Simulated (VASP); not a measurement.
# BaTiO3 (P4mm) in VASP: relaxation of the atoms with PBE+U

Aim: the relaxation of the atoms of BaTiO3 with PBE+U.

Everything below comes from runs of VASP 6.6.1. Logs are shortened: lines on timing, memory, paths and dates and some standing lists are left out, and cuts for length are marked.

### 1 The cell of the first run

It takes space group P4mm (No. 99, tetragonal). The conventional cell has a = 3.952 Å, b = 3.952 Å, c = 3.984 Å, α = 90.00°, β = 90.00°, γ = 90.00°. Ba (site symmetry 4mm) has 12 O at 2.77 to 2.84 Å and 8 Ti at 3.38 to 3.48 Å within 3.7 Å. Within 2.4 Å of Ti (site symmetry 4mm) lie 6 O at 1.82 to 2.16 Å. Within 2.4 Å of O (site symmetry 4mm) lie 2 Ti at 1.82 to 2.16 Å. O (site symmetry 2mm) has 2 Ti at 1.98 Å within 2.6 Å. Within 2.6 Å of O (site symmetry 2mm) lie 2 Ti at 1.98 Å.

### 2 Relaxation of the atoms, PBE+U

File INCAR:

```
  PREC = Accurate
  ENCUT = 520
  EDIFF = 1E-6
  ISMEAR = -1
  SIGMA = 0.1
  LREAL = F
  LASPH = T
  NELM = 150
  ALGO = Normal
  ISIF = 2
  LWAVE = F
  LCHARG = F
  LMAXMIX = 4
  LDAU = T
  LDAUTYPE = 2
  LDAUL = -1 2 -1
  LDAUU = 0 1.48 0
  LDAUJ = 0 0 0
  LDAUPRINT = 1
  GGA = PE
  IBRION = 2
  NSW = 80
  EDIFFG = -0.01
  KPAR = 4
```

File KPOINTS:

```
regular mesh
0
Gamma
  4 6 4
```

File POSCAR:

```
BaTiO3
1.0
   -3.9521350800      0.0000000000     -3.9843723000
    0.0000000000     -3.9521350800      0.0000000000
   -3.9521350800      0.0000000000      3.9843723000
Ba Ti O
2 2 6
Direct
    0.0000000000      0.0000000000      0.0000000000
    0.5000000000      0.0000000000      0.5000000000
    0.9890000000      0.5000000000      0.5110000000
    0.4890000000      0.5000000000      0.0110000000
    0.7605000000      0.5000000000      0.7395000000
    0.2605000000      0.5000000000      0.2395000000
    0.5060000000      0.0000000000      0.9940000000
    0.0060000000      0.0000000000      0.4940000000
    0.7560000000      0.5000000000      0.2440000000
    0.2560000000      0.5000000000      0.7440000000
```

Potentials or basis: VASP PAW PBE potentials, release 64 (Ba_sv, Ti_sv, O).

Launch:

```bash
$ cat potpaw_PBE.64/Ba_sv/POTCAR potpaw_PBE.64/Ti_sv/POTCAR potpaw_PBE.64/O/POTCAR > POTCAR
$ mpirun -np 4 vasp_std > vasp.out
```

OUTCAR:

```text
PREC = Accurate
   ENCUT = 520
   EDIFF = 1E-6
   ISMEAR = -1
   LREAL = F
   LASPH = T
   NELM = 150
   ISIF = 2
   GGA = PE
   IBRION = 2
   NSW = 80
   EDIFFG = -0.01

 ion  position               nearest neighbor table
   1  0.000  0.000  0.000-   7 2.77   8 2.77   9 2.77   9 2.77   5 2.80   5 2.80   6 2.80   6 2.80
                             7 2.84  10 2.84   8 2.84  10 2.84   4 3.38   3 3.38   3 3.38   4 3.38
   2  0.500  0.000  0.500-   7 2.77   8 2.77  10 2.77  10 2.77   5 2.80   5 2.80   6 2.80   6 2.80
                             9 2.84   8 2.84   9 2.84   7 2.84   4 3.38   3 3.38   3 3.38   4 3.38
   3  0.989  0.500  0.511-   5 1.82   8 1.98   9 1.98  10 1.98   8 1.98   6 2.16   1 3.38   1 3.38
                             2 3.38   2 3.38   2 3.48   2 3.48   1 3.48   1 3.48
   4  0.489  0.500  0.011-   6 1.82   7 1.98   9 1.98  10 1.98   7 1.98   5 2.16   1 3.38   1 3.38
                             2 3.38   2 3.38   1 3.48   1 3.48   2 3.48   2 3.48
   5  0.761  0.500  0.739-   3 1.82   4 2.16   1 2.80   2 2.80   1 2.80   2 2.80
   6  0.261  0.500  0.239-   4 1.82   3 2.16   1 2.80   2 2.80   1 2.80   2 2.80
   7  0.506  0.000  0.994-   4 1.98   4 1.98   1 2.77   2 2.77   2 2.84   1 2.84
   8  0.006  0.000  0.494-   3 1.98   3 1.98   1 2.77   2 2.77   1 2.84   2 2.84
   9  0.756  0.500  0.244-   3 1.98   4 1.98   1 2.77   1 2.77   2 2.84   2 2.84
  10  0.256  0.500  0.744-   3 1.98   4 1.98   2 2.77   2 2.77   1 2.84   1 2.84

  LATTYP: Found a base centered orthorhombic cell.
 ALAT       =     7.9042701600
 B/A-ratio  =     1.0081569125
 C/A-ratio  =     0.5000000000

  Lattice vectors:

 A1 = (  -3.9521350800,   0.0000000000,   3.9843723000)
 A2 = (  -3.9521350800,   0.0000000000,  -3.9843723000)
 A3 = (   0.0000000000,  -3.9521350800,   0.0000000000)

Analysis of symmetry for initial positions (statically):
=====================================================================
 Subroutine PRICEL returns following result:

  LATTYP: Found a simple tetragonal cell.
 ALAT       =     3.9521350800
 C/A-ratio  =     1.0081569125

  Lattice vectors:

 A1 = (  -3.9521350800,   0.0000000000,   0.0000000000)
 A2 = (   0.0000000000,  -3.9521350800,   0.0000000000)
 A3 = (   0.0000000000,   0.0000000000,   3.9843723000)

   2 primitive cells build up your supercell.

 Routine SETGRP: Setting up the symmetry group for a
 base centered orthorhombic supercell.

 Subroutine GETGRP returns: Found  4 space group operations
 (whereof  4 operations were pure point group operations)
 out of a pool of  8 trial point group operations.

The static configuration has the point symmetry C_2v.

Analysis of symmetry for dynamics (positions and initial velocities):
=====================================================================
 Subroutine PRICEL returns following result:

  LATTYP: Found a simple tetragonal cell.
 ALAT       =     3.9521350800
 C/A-ratio  =     1.0081569125

  Lattice vectors:

 A1 = (  -3.9521350800,   0.0000000000,   0.0000000000)
 A2 = (   0.0000000000,  -3.9521350800,   0.0000000000)
 A3 = (   0.0000000000,   0.0000000000,   3.9843723000)

   2 primitive cells build up your supercell.

 Routine SETGRP: Setting up the symmetry group for a
 base centered orthorhombic supercell.

 Subroutine GETGRP returns: Found  4 space group operations
 (whereof  4 operations were pure point group operations)
 out of a pool of  8 trial point group operations.

The dynamic configuration has the point symmetry C_2v.

 Subroutine INISYM returns: Found  4 space group operations
 (whereof  4 operations are pure point group operations),
 and found     2 'primitive' translations

[... 154 lines left out ...]

------------------------ aborting loop because EDIFF is reached ----------------------------------------

  FORCE on cell =-STRESS in cart. coord.  units (eV):
  Direction    XX          YY          ZZ          XY          YZ          ZX
  --------------------------------------------------------------------------------------
  -------------------------------------------------------------------------------------
  Total        9.2126656      9.2052635     11.4935589      0.0000000      0.0000000      0.0000000
  in kB      118.5884582    118.4931764    147.9488658      0.0000000      0.0000000      0.0000000
  external PRESSURE =     128.3435001 kB  Pullay stress =       0.0000000 kB
[... 333 lines left out ...]
  FREE ENERGIE OF THE ION-ELECTRON SYSTEM (eV)
  ---------------------------------------------------
  free  energy   TOTEN  =       -77.7082349927 eV

  energy  without entropy=      -77.7082088330  energy(sigma->0) =      -77.70822191

atom =   3  type =  2  l = 2

 onsite density matrix

spin component  1

  0.1186 -0.0000 -0.0000 -0.0000  0.0000
 -0.0000  0.1177 -0.0000  0.0000  0.0000
 -0.0000 -0.0000  0.2475  0.0000 -0.0000
 -0.0000  0.0000  0.0000  0.1176 -0.0000
  0.0000  0.0000 -0.0000 -0.0000  0.2513

spin component  2

  0.1186 -0.0000 -0.0000 -0.0000  0.0000
 -0.0000  0.1177 -0.0000  0.0000  0.0000
 -0.0000 -0.0000  0.2475  0.0000 -0.0000
 -0.0000  0.0000  0.0000  0.1176 -0.0000
  0.0000  0.0000 -0.0000 -0.0000  0.2513

 occupancies and eigenvectors

  o =  0.1176  v =  0.0000 -0.0000 -0.0000 -1.0000 -0.0000  0.0000  0.0000  0.0000  0.0000  0.0000      0.0000  0.0000  0.0000  0.0000  0.0000  0.0000  0.0000  0.0000  0.0000  0.0000
  o =  0.1176  v =  0.0000  0.0000  0.0000  0.0000  0.0000  0.0000 -0.0000 -0.0000 -1.0000 -0.0000      0.0000  0.0000  0.0000  0.0000  0.0000  0.0000  0.0000  0.0000  0.0000  0.0000
  o =  0.1177  v =  0.0000  0.0000  0.0000  0.0000  0.0000  0.0000  1.0000 -0.0000 -0.0000 -0.0000      0.0000  0.0000  0.0000  0.0000  0.0000  0.0000  0.0000  0.0000  0.0000  0.0000
  o =  0.1177  v =  0.0000  1.0000 -0.0000 -0.0000 -0.0000  0.0000  0.0000  0.0000  0.0000  0.0000      0.0000  0.0000  0.0000  0.0000  0.0000  0.0000  0.0000  0.0000  0.0000  0.0000
  o =  0.1186  v =  0.0000  0.0000  0.0000  0.0000  0.0000  1.0000  0.0000  0.0000  0.0000  0.0000      0.0000  0.0000  0.0000  0.0000  0.0000  0.0000  0.0000  0.0000  0.0000  0.0000
  o =  0.1186  v =  1.0000  0.0000  0.0000  0.0000  0.0000  0.0000  0.0000  0.0000  0.0000  0.0000      0.0000  0.0000  0.0000  0.0000  0.0000  0.0000  0.0000  0.0000  0.0000  0.0000
  o =  0.2475  v =  0.0000  0.0000  0.9999 -0.0000  0.0104  0.0000  0.0000  0.0000  0.0000  0.0000      0.0000  0.0000  0.0000  0.0000  0.0000  0.0000  0.0000  0.0000  0.0000  0.0000
  o =  0.2475  v =  0.0000  0.0000  0.0000  0.0000  0.0000  0.0000  0.0000  0.9999 -0.0000  0.0104      0.0000  0.0000  0.0000  0.0000  0.0000  0.0000  0.0000  0.0000  0.0000  0.0000
  o =  0.2513  v =  0.0000  0.0000  0.0000  0.0000  0.0000  0.0000  0.0000 -0.0104 -0.0000  0.9999      0.0000  0.0000  0.0000  0.0000  0.0000  0.0000  0.0000  0.0000  0.0000  0.0000
  o =  0.2513  v =  0.0000  0.0000 -0.0104 -0.0000  0.9999  0.0000  0.0000  0.0000  0.0000  0.0000      0.0000  0.0000  0.0000  0.0000  0.0000  0.0000  0.0000  0.0000  0.0000  0.0000

atom =   4  type =  2  l = 2

 onsite density matrix

spin component  1

  0.1186 -0.0000 -0.0000 -0.0000  0.0000
 -0.0000  0.1177 -0.0000  0.0000  0.0000
 -0.0000 -0.0000  0.2475 -0.0000 -0.0000
 -0.0000  0.0000 -0.0000  0.1176 -0.0000
  0.0000  0.0000 -0.0000 -0.0000  0.2513

spin component  2

  0.1186 -0.0000 -0.0000 -0.0000  0.0000
 -0.0000  0.1177 -0.0000  0.0000  0.0000
 -0.0000 -0.0000  0.2475 -0.0000 -0.0000
 -0.0000  0.0000 -0.0000  0.1176 -0.0000
  0.0000  0.0000 -0.0000 -0.0000  0.2513

 occupancies and eigenvectors

  o =  0.1176  v =  0.0000 -0.0000  0.0000  1.0000  0.0000  0.0000  0.0000  0.0000  0.0000  0.0000      0.0000  0.0000  0.0000  0.0000  0.0000  0.0000  0.0000  0.0000  0.0000  0.0000
  o =  0.1176  v =  0.0000  0.0000  0.0000  0.0000  0.0000  0.0000 -0.0000  0.0000  1.0000  0.0000      0.0000  0.0000  0.0000  0.0000  0.0000  0.0000  0.0000  0.0000  0.0000  0.0000
  o =  0.1177  v =  0.0000  0.0000  0.0000  0.0000  0.0000  0.0000 -1.0000  0.0000 -0.0000  0.0000      0.0000  0.0000  0.0000  0.0000  0.0000  0.0000  0.0000  0.0000  0.0000  0.0000
  o =  0.1177  v =  0.0000 -1.0000  0.0000 -0.0000  0.0000  0.0000  0.0000  0.0000  0.0000  0.0000      0.0000  0.0000  0.0000  0.0000  0.0000  0.0000  0.0000  0.0000  0.0000  0.0000
  o =  0.1186  v =  0.0000  0.0000  0.0000  0.0000  0.0000  1.0000  0.0000  0.0000  0.0000  0.0000      0.0000  0.0000  0.0000  0.0000  0.0000  0.0000  0.0000  0.0000  0.0000  0.0000
  o =  0.1186  v =  1.0000  0.0000  0.0000  0.0000  0.0000  0.0000  0.0000  0.0000  0.0000  0.0000      0.0000  0.0000  0.0000  0.0000  0.0000  0.0000  0.0000  0.0000  0.0000  0.0000
  o =  0.2475  v =  0.0000  0.0000  0.9999 -0.0000  0.0104  0.0000  0.0000  0.0000  0.0000  0.0000      0.0000  0.0000  0.0000  0.0000  0.0000  0.0000  0.0000  0.0000  0.0000  0.0000
  o =  0.2475  v =  0.0000  0.0000  0.0000  0.0000  0.0000  0.0000  0.0000  0.9999 -0.0000  0.0104      0.0000  0.0000  0.0000  0.0000  0.0000  0.0000  0.0000  0.0000  0.0000  0.0000
  o =  0.2513  v =  0.0000  0.0000  0.0000  0.0000  0.0000  0.0000 -0.0000 -0.0104  0.0000  0.9999      0.0000  0.0000  0.0000  0.0000  0.0000  0.0000  0.0000  0.0000  0.0000  0.0000
  o =  0.2513  v =  0.0000 -0.0000 -0.0104  0.0000  0.9999  0.0000  0.0000  0.0000  0.0000  0.0000      0.0000  0.0000  0.0000  0.0000  0.0000  0.0000  0.0000  0.0000  0.0000  0.0000

--------------------------------------- Ionic step        9  -------------------------------------------

 number of electron      79.9999994 magnetization

 Free energy of the ion-electron system (eV)
  ---------------------------------------------------
  ext. energy  EPLUGINS =         0.00000000
  ---------------------------------------------------
  free energy    TOTEN  =       -77.70836915 eV

  energy without entropy =      -77.70834185  energy(sigma->0) =      -77.70835550

 E-fermi :   5.1553     XC(G=0): -11.4206

 val. band max:        4.1345025034   @ k =   0.0000   0.5000   0.0000
 cond. band min:       6.1062506868   @ k =   0.0000   0.0000   0.0000
 fundamental gap:      1.9717481833
 Fermi energy:         5.1553351826

 k-point     1 :       0.0000    0.0000    0.0000
  band No.  band energies     occupation
      1     -52.7794      2.00000
      2     -52.7771      2.00000
      3     -29.0461      2.00000
      4     -29.0395      2.00000
      5     -28.9903      2.00000
      6     -28.9902      2.00000
[... 1213 lines left out ...]
     47       8.9464      0.00000
     48      10.4863      0.00000

 [... further k-points ...]

------------------------ aborting loop because EDIFF is reached ----------------------------------------

  FORCE on cell =-STRESS in cart. coord.  units (eV):
  Direction    XX          YY          ZZ          XY          YZ          ZX
  --------------------------------------------------------------------------------------
  -------------------------------------------------------------------------------------
  Total        8.9560013      8.9494431      7.6292780      0.0000000      0.0000000      0.0000000
  in kB      115.2845912    115.2001716     98.2065728      0.0000000      0.0000000      0.0000000
  external PRESSURE =     109.5637785 kB  Pullay stress =       0.0000000 kB
[... 25 lines left out ...]
  FREE ENERGIE OF THE ION-ELECTRON SYSTEM (eV)
  ---------------------------------------------------
  free  energy   TOTEN  =       -77.7083691531 eV

  energy  without entropy=      -77.7083418544  energy(sigma->0) =      -77.70835550

 reached required accuracy - stopping structural energy minimisation
```

It took 2.6 min on 4 MPI ranks of Intel Xeon Platinum 8488C (Sapphire Rapids), shared host; peak memory 0.32 GiB.

What came out:

| Quantity | Value |
| --- | --- |
| Free energy | -77.7084 eV |
| Energy gained by relaxing | 6.6 meV/atom |
| Ionic steps | 9 |
| Pressure after relaxing | 11.0 GPa |
| Largest force after relaxing | 0.008 eV/Å |
| Band gap on the k mesh | 1.97 eV |

Forces in eV/Å, atoms in the order of the input:
```
Ba   0.000  0.000 -0.008
Ba   0.000  0.000 -0.008
Ti   0.000  0.000 -0.003
Ti   0.000  0.000 -0.003
O    0.000  0.000 -0.002
O    0.000  0.000 -0.002
O    0.000  0.000  0.007
O    0.000  0.000  0.007
O    0.000  0.000  0.007
O    0.000  0.000  0.007
```

Stress tensor (GPa, compression positive):
```
11.53  0.00  0.00
 0.00 11.52  0.00
 0.00  0.00  9.82
```

Step by step:
| step | energy change (eV) | largest force (eV/Å) | pressure (GPa) |
| --- | --- | --- | --- |
| 1 | 0.0000 | 0.8046 | 12.83 |
| 2 | -0.0552 | 0.1842 | 11.50 |
| 3 | -0.0573 | 0.1382 | 11.24 |
| 4 | -0.0623 | 0.0729 | 11.22 |
| 5 | -0.0642 | 0.0848 | 11.19 |
| 6 | -0.0652 | 0.0511 | 11.13 |
| 7 | -0.0658 | 0.0355 | 11.03 |
| 8 | -0.0661 | 0.0195 | 10.99 |
| 9 | -0.0662 | 0.0082 | 10.96 |

Final structure:
```yaml
crystal:
  lattice:
    - [-3.95214, 0.00000, -3.98437]
    - [0.00000, -3.95214, 0.00000]
    - [-3.95214, 0.00000, 3.98437]
  atoms:
    - { symbol: Ba, position: [0.00140, 0.00000, 0.99860] }
    - { symbol: Ba, position: [0.50140, 0.00000, 0.49860] }
    - { symbol: Ti, position: [0.99966, 0.50000, 0.50034] }
    - { symbol: Ti, position: [0.49966, 0.50000, 0.00034] }
    - { symbol: O, position: [0.75389, 0.50000, 0.74611] }
    - { symbol: O, position: [0.25389, 0.50000, 0.24611] }
    - { symbol: O, position: [0.50328, 0.00000, 0.99672] }
    - { symbol: O, position: [0.00328, 0.00000, 0.49672] }
    - { symbol: O, position: [0.75327, 0.50000, 0.24673] }
    - { symbol: O, position: [0.25327, 0.50000, 0.74673] }
```

Levels at points of the mesh, in eV from the valence-band top:
| k point | band 36 | band 37 | band 38 | band 39 | band 40 | band 41 | band 42 | band 43 | band 44 | band 45 |
| --- | --- | --- | --- | --- | --- | --- | --- | --- | --- | --- |
| (0.00, 0.00, 0.00) | -0.89 | -0.17 | -0.16 | -0.16 | -0.12 | 1.97 | 1.97 | 1.97 | 3.75 | 3.81 |
| (0.50, 0.00, 0.00) | -1.08 | -0.97 | -0.97 | -0.50 | -0.50 | 2.92 | 2.92 | 3.06 | 3.06 | 3.30 |
| (0.00, 0.50, 0.00) | -0.78 | -0.76 | -0.02 | -0.02 | 0.00 | 2.16 | 3.80 | 3.80 | 4.11 | 4.48 |
| (0.50, 0.50, 0.00) | -0.97 | -0.63 | -0.63 | -0.54 | -0.54 | 3.54 | 3.54 | 4.01 | 4.01 | 4.04 |
| (0.50, 0.00, 0.50) | -1.80 | -0.78 | -0.76 | -0.75 | -0.75 | 2.15 | 2.16 | 3.74 | 3.74 | 3.80 |
| (0.50, 0.50, 0.50) | -0.89 | -0.83 | -0.83 | -0.12 | -0.09 | 3.75 | 3.81 | 3.82 | 3.82 | 4.21 |

Eigenvalues of the final occupation matrices:
```tsv
site	spin	trace	eigenvalues
site 3 d	1	0.85	0.12 0.12 0.12 0.25 0.25
site 3 d	2	0.85	0.12 0.12 0.12 0.25 0.25
site 4 d	1	0.85	0.12 0.12 0.12 0.25 0.25
site 4 d	2	0.85	0.12 0.12 0.12 0.25 0.25
```

Caveat: spin-orbit coupling is left out, which moves the levels of the heavy elements.
